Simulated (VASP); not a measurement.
Be3Te2Se:

```
Be Te Se
1.0
     5.41237    0.00000    0.00000
    -2.70618    4.68725    0.00000
     0.00000    0.00000    5.61031
Be Te Se
3 2 1
Direct
  0.50000 0.50000 0.00000
  0.50000 0.00000 0.00000
  0.00000 0.50000 0.00000
  0.33333 0.66667 0.19000
  0.66667 0.33333 0.81000
  0.00000 0.00000 0.50000
```

The cell was generated, and may not be a known phase.

- Program: VASP 6.6.1
- Task: relaxation of cell and atoms
- Functional: PBE
- Potentials or basis: VASP PAW PBE potentials, release 64 (Be, Te, Se)
- Cutoff: 600 eV
- k mesh: 3 × 3 × 2
- Occupations: gaussian, width 0.15 eV
- Spin: no spin polarisation

At the start: pressure 32.8 GPa; volume 23.72 Å³/atom.

**Question.** How do energy, volume and symmetry change on relaxing?

**Answer.** Over 28 steps the energy falls by 1367.7 meV/atom and the volume is 25.46 Å³/atom (+7.3 %); space group P-3m1 (No. 164, to 0.1 Å) before and after.

The path:
| step | energy change (eV) | largest force (eV/Å) | pressure (GPa) | volume (Å³) |
| --- | --- | --- | --- | --- |
| 1 | 0.0000 | 12.9262 | 32.76 | 142.33 |
| 2 | -3.4947 | 3.2496 | -7.10 | 267.35 |
| 3 | -7.4747 | 0.1441 | -2.33 | 196.11 |
| 4 | -7.5122 | 0.2230 | -1.59 | 192.87 |
| 5 | -7.5219 | 0.5726 | -0.86 | 190.00 |
| 6 | -7.5211 | 0.4419 | -1.13 | 191.05 |
| 7 | -7.5798 | 0.4591 | -0.97 | 186.93 |
| 8 | -7.7328 | 0.5478 | -0.30 | 174.88 |
| 9 | -7.9057 | 0.9237 | 2.14 | 152.01 |
| 10 | -6.7556 | 2.0125 | 17.47 | 111.06 |
| 11 | -7.7216 | 1.9404 | 4.76 | 148.56 |
| 12 | -7.7367 | 1.8971 | 4.72 | 148.11 |
| 13 | -7.7797 | 1.7709 | 4.59 | 146.75 |
| 14 | -7.8554 | 1.5302 | 4.37 | 144.03 |
| 15 | -7.9618 | 1.0461 | 4.12 | 138.65 |
| 16 | -7.9020 | 0.0090 | 4.93 | 128.06 |
| 17 | -7.9806 | 0.7431 | 4.40 | 134.64 |
| 18 | -7.9805 | 0.6278 | 4.44 | 133.57 |
| 19 | -8.0220 | 0.5125 | 3.71 | 135.50 |
| 20 | -8.1043 | 0.1778 | 1.72 | 141.39 |
| 21 | -8.1056 | 0.4422 | -1.33 | 153.68 |
| 22 | -8.1297 | 0.1468 | 0.02 | 147.67 |
| 23 | -8.1394 | 0.1196 | 0.02 | 148.00 |
| 24 | -8.1647 | 0.0410 | 0.05 | 148.99 |
| 25 | -8.1966 | 0.1027 | 0.10 | 150.89 |
| 26 | -8.1829 | 0.3343 | 0.20 | 154.44 |
| 27 | -8.2039 | 0.1901 | 0.12 | 152.25 |
| 28 | -8.2063 | 0.0658 | -0.20 | 152.79 |

Final structure:
```cif
data_structure
_symmetry_space_group_name_H-M 'P 1'
_symmetry_Int_Tables_number 1
_cell_length_a 6.1024
_cell_length_b 6.1024
_cell_length_c 4.7376
_cell_angle_alpha 90.000
_cell_angle_beta 90.000
_cell_angle_gamma 120.000
_cell_volume 152.79
loop_
_atom_site_label
_atom_site_type_symbol
_atom_site_fract_x
_atom_site_fract_y
_atom_site_fract_z
_atom_site_occupancy
Be1 Be 0.50000 0.50000 0.00000 1
Be2 Be 0.50000 0.00000 0.00000 1
Be3 Be 0.00000 0.50000 0.00000 1
Te1 Te 0.33333 0.66667 0.31596 1
Te2 Te 0.66667 0.33333 0.68404 1
Se1 Se 0.00000 0.00000 0.50000 1
```

Caveat: the k points lie up to 0.66 Å⁻¹ apart in the final cell; a cell axis changed by over 15 % at a fixed basis, so the end point is rough; the relaxation stopped at a loose force limit of 0.08 eV/Å, so its end isn't a converged minimum.

Timing: the PBE cell relaxation behind this (6 atoms in its input) took 9.9 min of wall time on one MPI rank of Intel Xeon 8481C. Command: `mpirun -np 1 vasp_std > vasp.out`. The host was shared, so the time is rough.
